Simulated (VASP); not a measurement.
Wanted: the native input for a VASP 6.6.1 run.

| Item | Value |
| --- | --- |
| Task | single point |
| Functional | PBE |
| Potentials or basis | VASP PAW PBE potentials, release 64 (Hf_pv, C) |
| Cutoff | 600 eV |
| k mesh | 6 × 6 × 6 |
| Occupations | gaussian, width 0.2 eV |
| Spin | no spin polarisation |
| Dipole correction | no |
| Further INCAR settings | ALGO = Normal; EDIFF = 1e-06; NBANDS = 33 |

The structure of Hf2C lies in POSCAR:

```
Hf2C
1.0
    0.0000000000     -2.8543014436     -2.8543014436
   -2.8543014436      0.0000000000     -2.8543014436
    2.8543014436      2.8543014436     -5.7086028871
Hf C
4 2
Direct
    0.6250000000      0.6250000000      0.1250000000
    0.1250000000      0.1250000000      0.6250000000
    0.8750000000      0.8750000000      0.3750000000
    0.3750000000      0.3750000000      0.8750000000
    0.5000000000      0.5000000000      0.5000000000
    0.0000000000      1.0000000000      0.0000000000
```

The input as run:

INCAR

```
SYSTEM = Hf2C
PREC = Accurate
ENCUT = 600
EDIFF = 1E-6
ISMEAR = 0
SIGMA = 0.2
LREAL = .FALSE.
LASPH = .TRUE.
NELM = 120
ALGO = Normal
ISIF = 2
LWAVE = .FALSE.
LCHARG = .FALSE.
GGA = PE
NBANDS = 33
GGA_COMPAT = .FALSE.
```

KPOINTS

```
regular mesh
0
G
  6 6 6
  0 0 0
```

Potentials or basis: VASP PAW PBE potentials, release 64 (Hf_pv, C).

The run is started by

```console
$ cat potpaw_PBE.64/Hf_pv/POTCAR potpaw_PBE.64/C/POTCAR > POTCAR
$ mpirun -np 1 vasp_std > vasp.out
```

Results of the run:

```json
{"Pressure": "-0.6 GPa", "Band gap on the k mesh": "zero (bands 24 and 25 overlap by 0.61 eV)"}
```

Caveat: spin-orbit coupling is left out, which moves the levels of the heavy elements.

Run time: 110 s on 1 thread of Intel(R) Xeon(R) Processor (Emerald Rapids), with other jobs on the host, peak memory 0.28 GiB.
